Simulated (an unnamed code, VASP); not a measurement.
# ZnCd5O6: VASP beside the unnamed code

```xyz
12
Lattice="3.3034 0.0000 0.0000 0.0000 4.7238 0.0000 0.0000 0.0000 10.0008" Properties=species:S:1:pos:R:3 pbc="T T T"
Zn    0.0000    0.0000    5.0004
Cd    0.0000    0.0000    8.2727
Cd    1.6517    2.3619    0.0000
Cd    0.0000    0.0000    1.7282
Cd    1.6517    2.3619    3.3907
Cd    1.6517    2.3619    6.6102
O     0.0000    2.3619    8.3141
O     1.6517    0.0000    0.0000
O     0.0000    2.3619    1.6868
O     1.6517    0.0000    3.5218
O     0.0000    2.3619    5.0004
O     1.6517    0.0000    6.4791
```

Alike in both runs: functional PBE; k mesh 12 × 8 × 4; occupations gaussian, width 0.1 eV; no spin polarisation.

The unnamed code relaxed the structure, and its values are those at the end. VASP's run is a single point on that final structure, the one shown.

|  | VASP | unnamed code |
| --- | --- | --- |
| version | VASP 6.6.1 | unnamed code |
| potentials or method | VASP PAW PBE potentials, release 64 (Zn, Cd, O) | scalar-relativistic, plane waves, PAW |
| plane-wave cutoff (eV) | 520 | 420 |
| valence electrons in the cell | 108 | 148 |

|  | VASP | unnamed code | unnamed code less VASP |
| --- | --- | --- | --- |
| gap on the k mesh at the Fermi level (eV) | none | none | - |
| pressure (GPa) | 1.2 | 0.0 | -1.20 |
| rms of the force components (eV/Å) | 0.008 | 0.001 | -0.0075 |

A gap of «none» marks a metal or a gap that the smearing closes. VASP's potentials hold 108 valence electrons a cell and the unnamed code's 148, so a difference there can come from the potentials and not from the codes.

Cost of the runs:

- unnamed code: 64 s of wall time on 4 threads of an Intel Xeon Platinum 8259CL (Skylake/Cascade Lake), started by `dft run input.yaml --threads 4 --pin off --max-ram 8192MiB --backend cpu --events-out ev --progress --plain --runs-dir out`.

Each time is that of a single run on a shared host, so it is rough. The unnamed code's time covers its whole relaxation, of 2 steps. The unnamed code was a development build.
